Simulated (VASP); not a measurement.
# Al (a cell with a defect) in VASP: single point with PBE

Aim: the single point of Al (a cell with a defect) with PBE.

Everything below comes from runs of VASP 6.6.1. Logs are shortened: lines on timing, memory, paths and dates and some standing lists are left out, and cuts for length are marked.

**1. The cell of the first run**

The cell holds a defect, 33 atoms: a = 8.100 Å, b = 8.100 Å, c = 8.100 Å, α = 90.00°, β = 90.00°, γ = 90.00°.

**2. Single point, PBE**

Input file INCAR:

```
PREC = Accurate
ENCUT = 520
EDIFF = 1E-6
ISMEAR = -1
SIGMA = 0.1
LREAL = Auto
LASPH = True
NELM = 60
ALGO = Normal
ISIF = 2
LWAVE = False
LCHARG = True
GGA = PE
LELF = True
LVHAR = True
NBANDS = 72
```

Input file KPOINTS:

```
regular mesh
0
Gamma
  3 3 3
```

Input file POSCAR:

```
Al
1.0
    8.1000000000      0.0000000000      0.0000000000
    0.0000000000      8.1000000000      0.0000000000
    0.0000000000      0.0000000000      8.1000000000
Al
33
Direct
    0.5037707279     -0.0020361886     -0.0020539026
    0.7474847123      0.2443099962     -0.0020805822
    0.7474848664     -0.0020627640      0.2443104250
   -0.0057807924     -0.0020604991     -0.0020781561
    0.2505811679      0.2341133862      0.0022568056
    0.5128224162      0.5003826020      0.0023156279
    0.7475091570      0.7539432031     -0.0020565332
    0.2505812745      0.0022137006      0.2341177341
    0.4991295550      0.2518722061      0.2518884530
    0.7529437528      0.5003721967      0.2339165730
    0.5128121599      0.0022717889      0.5003984706
    0.7529437473      0.2339215752      0.5003881130
    0.7475092830     -0.0020386939      0.7539400562
   -0.0160791229      0.5003730259      0.0022565473
    0.2505921555      0.7631382930      0.0023074040
   -0.0021016049      0.2477177696      0.2477322346
    0.2456135860      0.4964615381      0.2024393723
    0.4956811857      0.7454218339      0.2555378655
   -0.0160697964      0.0022134558      0.5003890253
    0.2456119841      0.2023119670      0.4964212864
    0.5689511370      0.4965019644      0.4964630678
    0.7530055320      0.7633450196      0.5003991753
    0.2505920453      0.0022640736      0.7631172093
    0.4956296183      0.2555742262      0.7453886988
    0.7530060313      0.5003831789      0.7633341683
    0.0011259428      0.7497989233      0.2509329287
   -0.0453403276      0.4964863973      0.4964477477
    0.2456299631      0.8159725093      0.4964401693
    0.0011747984      0.2509655436      0.7497701968
    0.2456312614      0.4964803330      0.8161298421
    0.4920123895      0.7417364654      0.7417559637
    0.0047700079      0.7463678929      0.7463863238
    0.2663421858      0.5127018795      0.5128945883
```

Potentials or basis: VASP PAW PBE potentials, release 64 (Al).

Started as:

```
$ cat potpaw_PBE.64/Al/POTCAR > POTCAR
$ mpirun -np 1 vasp_std > vasp.out
```

OUTCAR:

```text
PREC = Accurate
   ENCUT = 520
   EDIFF = 1E-6
   ISMEAR = -1
   LREAL = Auto
   LASPH = True
   NELM = 60
   ISIF = 2
   GGA = PE

 ion  position               nearest neighbor table
   1  0.504  0.998  0.998-  13 2.79   7 2.79  15 2.80  23 2.80   5 2.80   8 2.80   2 2.81   3 2.81
                             9 2.91  18 2.92  24 2.92  31 2.94
   2  0.747  0.244  0.998-   1 2.81  13 2.81  25 2.81   6 2.81  10 2.82   3 2.82  14 2.82   4 2.82
                            16 2.87  29 2.87   9 2.88  24 2.89
   3  0.747  0.998  0.244-   1 2.81   7 2.81  22 2.81  11 2.81  12 2.82   2 2.82  19 2.82   4 2.82
                            16 2.87  26 2.87   9 2.88  18 2.89
   4  0.994  0.998  0.998-  13 2.81   7 2.81  15 2.82  23 2.82   5 2.82   8 2.82   2 2.82   3 2.82
                            16 2.86  26 2.87  29 2.87  32 2.88
   5  0.251  0.234  0.002-  30 2.61   8 2.66  17 2.67  23 2.70   1 2.80   4 2.82  16 2.86   9 2.86
                            29 2.88  24 2.88   6 3.03  14 3.05
   6  0.513  0.500  0.002-  30 2.64  10 2.70  17 2.70  25 2.74   7 2.80   2 2.81   9 2.85  18 2.86
                            24 2.88  31 2.88  15 3.01   5 3.03
   7  0.748  0.754  0.998-   1 2.79  13 2.80  25 2.80   6 2.80  10 2.81  14 2.81   3 2.81   4 2.81
                            26 2.90  32 2.92  18 2.92  31 2.93
   8  0.251  0.002  0.234-  28 2.61   5 2.66  20 2.67  15 2.70   1 2.80   4 2.82  16 2.86   9 2.86
                            26 2.88  18 2.88  11 3.03  19 3.05
   9  0.499  0.252  0.252-   6 2.85  11 2.86   5 2.86   8 2.86  21 2.86   3 2.88   2 2.88  12 2.88
[... 29 lines left out ...]
  24  0.496  0.256  0.745-  11 2.86  23 2.86  21 2.87  30 2.87   6 2.88   5 2.88  25 2.88  12 2.88
                             2 2.89  20 2.89  13 2.92   1 2.92
  25  0.753  0.500  0.763-  21 2.63  14 2.69  27 2.71   6 2.74   7 2.80   2 2.81  29 2.85  32 2.85
                            24 2.88  31 2.88  22 3.01  12 3.03
  26  0.001  0.750  0.251-  22 2.85  10 2.85  15 2.85  14 2.86  28 2.86   4 2.87   3 2.87   8 2.88
                            19 2.88  17 2.88  27 2.88   7 2.90
  27  0.955  0.496  0.496-  33 2.53  10 2.68  12 2.68  22 2.71  25 2.71  16 2.87  26 2.88  29 2.88
                            32 2.89  21 3.12  17 3.35  20 3.35
  28  0.246  0.816  0.496-  33 2.47  19 2.60   8 2.61  23 2.64  11 2.64  26 2.86  32 2.87  18 2.87
                            31 2.88  20 3.13
  29  0.001  0.251  0.750-  25 2.85  12 2.85  23 2.86  19 2.86  30 2.86   4 2.87   2 2.87   5 2.88
                            14 2.88  20 2.88  27 2.88  13 2.90
  30  0.246  0.496  0.816-  33 2.47  14 2.60   5 2.61  15 2.63   6 2.64  29 2.86  32 2.87  24 2.87
                            31 2.88  17 3.13
  31  0.492  0.742  0.742-  21 2.88  30 2.88  28 2.88  11 2.88   6 2.88  23 2.88  15 2.88  25 2.88
                            22 2.88   7 2.93  13 2.93   1 2.94  33 3.20
  32  0.005  0.746  0.746-  25 2.85  22 2.85  30 2.87  28 2.87  23 2.88  15 2.88  19 2.88  14 2.88
                             4 2.88  27 2.89   7 2.92  13 2.92
  33  0.266  0.513  0.513-  21 2.46  30 2.47  28 2.47  20 2.52  17 2.52  27 2.53  31 3.20

  LATTYP: Found a simple cubic cell.
 ALAT       =     8.1000000000

  Lattice vectors:
[... 196 lines left out ...]
   EFERMI =   0.00;   METHOD = LEGACY
   ISMEAR =    -1;   SIGMA  =   0.10  broadening in eV -4-tet -1-fermi 0-gaus
   EFERMI_NEDOS =   21; number of points for ismear=-14 and -15
   IALGO  =     38    algorithm
   IMIX   =      4    mixing-type and parameters
     AMIX     =   0.40;   BMIX     =  1.00
     AMIX_MAG =   1.60;   BMIX_MAG =  1.00
  volume/ion in A,a.u.               =      16.10       108.68
  Fermi-wavevector in a.u.,A,eV,Ry     =   0.934978  1.766853 11.894002  0.874184
  Thomas-Fermi vector in A             =   2.061839
   LORBIT       =      0    0 simple, 1 ext, 2 COOP (PROOUT), +10 PAW based schemes
   GGA     = PE    functional components
   LHFCALC =     F    Hartree Fock is set to
   AEXX    =    0.0000 exact exchange contribution
   IVDW    =     0    specifies the selected vdW correction
   LEPSILON=     F    determine dielectric tensor
   LRPA    =     F    only Hartree local field effects (RPA)
 non-spin polarized calculation
  energy-cutoff  :      520.00
  volume of cell :      531.44
 maximum number of plane-waves:     14358
   NGX = 31   NGY = 31   NGZ = 31

 number of electron      99.0000000 magnetization

 Free energy of the ion-electron system (eV)
  ---------------------------------------------------
  ext. energy  EPLUGINS =         0.00000000
  ---------------------------------------------------
  free energy    TOTEN  =      -121.62895028 eV

  energy without entropy =     -121.40304532  energy(sigma->0) =     -121.51599780

 E-fermi :   8.2689     XC(G=0): -10.2729

 val. band max:        8.1565669817   @ k =   0.0000   0.0000   0.0000
 cond. band min:       8.2850205917   @ k =   0.0000   0.3333   0.3333
 fundamental gap:      0.1284536100
 Fermi energy:         8.2689093808

 k-point     1 :       0.0000    0.0000    0.0000
  band No.  band energies     occupation
      1      -3.0816      2.00000
      2      -1.0881      2.00000
      3      -1.0869      2.00000
      4      -0.8103      2.00000
      5      -0.6873      2.00000
      6      -0.6872      2.00000
[... 885 lines left out ...]
     60       9.8505      0.00000
     61       9.8580      0.00000
 [bands above 61 left out]

------------------------ aborting loop because EDIFF is reached ----------------------------------------

  FORCE on cell =-STRESS in cart. coord.  units (eV):
  Direction    XX          YY          ZZ          XY          YZ          ZX
  --------------------------------------------------------------------------------------
  -------------------------------------------------------------------------------------
  Total       16.0343761     15.9362328     15.9414954     -0.1191997     -0.0998647     -0.1212929
  in kB       48.3401054     48.0442249     48.0600905     -0.3593607     -0.3010700     -0.3656714
  external PRESSURE =      48.1481403 kB  Pullay stress =       0.0000000 kB

 VOLUME and BASIS-vectors are now :
 -----------------------------------------------------------------------------
  energy-cutoff  :      520.00
  volume of cell :      531.44
      direct lattice vectors                 reciprocal lattice vectors
     8.100000000  0.000000000  0.000000000     0.123456790  0.000000000  0.000000000
     0.000000000  8.100000000  0.000000000     0.000000000  0.123456790  0.000000000
     0.000000000  0.000000000  8.100000000     0.000000000  0.000000000  0.123456790

 POSITION                                       TOTAL-FORCE (eV/Angst)
 -----------------------------------------------------------------------------------
      4.08054      8.08351      8.08336        -0.003275     -0.001961     -0.002325
      6.05463      1.97891      8.08315        -0.001518      0.003646     -0.000382
      6.05463      8.08329      1.97891        -0.001520     -0.000547      0.003698
      8.05318      8.08331      8.08317         0.002457     -0.000131      0.000031
      2.02971      1.89632      0.01828         0.001297      0.000867      0.002709
      4.15386      4.05310      0.01876        -0.003441     -0.001663      0.002714
[... 25 lines left out ...]
      0.03864      6.04558      6.04573        -0.001047      0.001224      0.001110
      2.15737      4.15289      4.15445        -0.002587     -0.003217     -0.003117
 -----------------------------------------------------------------------------------
    total drift:                                0.020110      0.020859      0.019106

  FREE ENERGIE OF THE ION-ELECTRON SYSTEM (eV)
  ---------------------------------------------------
  free  energy   TOTEN  =      -121.6289502765 eV

  energy  without entropy=     -121.4030453162  energy(sigma->0) =     -121.51599780
```

OSZICAR:

```text
N       E                     dE             d eps       ncg     rms          rms(c)
DAV:   1     0.139697481558E+03    0.13970E+03   -0.34815E+04  2016   0.111E+03
DAV:   2    -0.107513713781E+03   -0.24721E+03   -0.23167E+03  2360   0.145E+02
DAV:   3    -0.122288265952E+03   -0.14775E+02   -0.14125E+02  2536   0.283E+01
DAV:   4    -0.122593887503E+03   -0.30562E+00   -0.30301E+00  2384   0.429E+00
DAV:   5    -0.122597682079E+03   -0.37946E-02   -0.37911E-02  2352   0.565E-01    0.798E+00
DAV:   6    -0.121952336604E+03    0.64535E+00   -0.48547E-01  2312   0.175E+00    0.471E+00
DAV:   7    -0.121650701570E+03    0.30164E+00   -0.33059E-01  2296   0.143E+00    0.830E-01
DAV:   8    -0.121632283304E+03    0.18418E-01   -0.25529E-02  2216   0.441E-01    0.514E-01
DAV:   9    -0.121629624931E+03    0.26584E-02   -0.30877E-03  2360   0.135E-01    0.352E-01
DAV:  10    -0.121628966021E+03    0.65891E-03   -0.50112E-04  2352   0.585E-02    0.619E-02
DAV:  11    -0.121628952418E+03    0.13603E-04   -0.30632E-05  2312   0.151E-02    0.304E-02
DAV:  12    -0.121628950367E+03    0.20509E-05   -0.46634E-06  2240   0.554E-03    0.109E-02
DAV:  13    -0.121628950277E+03    0.90605E-07   -0.66798E-07  1240   0.221E-03
   1 F= -.12162895E+03 E0= -.12151600E+03  d E =-.225905E+00
```

Wall time 6.1 min (1 thread of AMD EPYC 9R45 (Zen 5), shared host); peak memory 0.6 GiB.

What came out:

* Free energy: -121.6290 eV
* Pressure: 4.8 GPa
* Largest force: 0.027 eV/Å
* Band gap on the k mesh: zero (an odd number of electrons rules out a gap without spin polarisation)

Forces on the atoms (eV/Å):
```
Al  -0.003 -0.002 -0.002
Al  -0.002  0.004  0.000
Al  -0.002 -0.001  0.004
Al   0.002  0.000  0.000
Al   0.001  0.001  0.003
Al  -0.003 -0.002  0.003
Al  -0.001 -0.003 -0.001
Al   0.002  0.003  0.001
Al  -0.004  0.003  0.003
Al   0.003  0.001 -0.002
Al  -0.003  0.003 -0.002
Al   0.003 -0.002  0.001
Al  -0.002 -0.001 -0.003
Al   0.001  0.001  0.003
Al  -0.001 -0.003  0.004
Al   0.000 -0.001 -0.001
Al   0.003  0.002  0.017
Al   0.001  0.001  0.000
Al   0.001  0.004  0.001
Al   0.004  0.017  0.002
Al  -0.027  0.001  0.002
Al   0.001 -0.003 -0.001
Al  -0.001  0.004 -0.003
Al   0.001  0.000  0.001
Al   0.001 -0.001 -0.003
Al   0.005 -0.004  0.004
Al   0.017  0.003  0.004
Al   0.001 -0.026 -0.001
Al   0.005  0.004 -0.004
Al   0.001 -0.001 -0.026
Al   0.000  0.002  0.002
Al  -0.001  0.001  0.001
Al  -0.003 -0.003 -0.003
```

The gap in the log of VASP goes by the Fermi energy; the results here count the filled bands.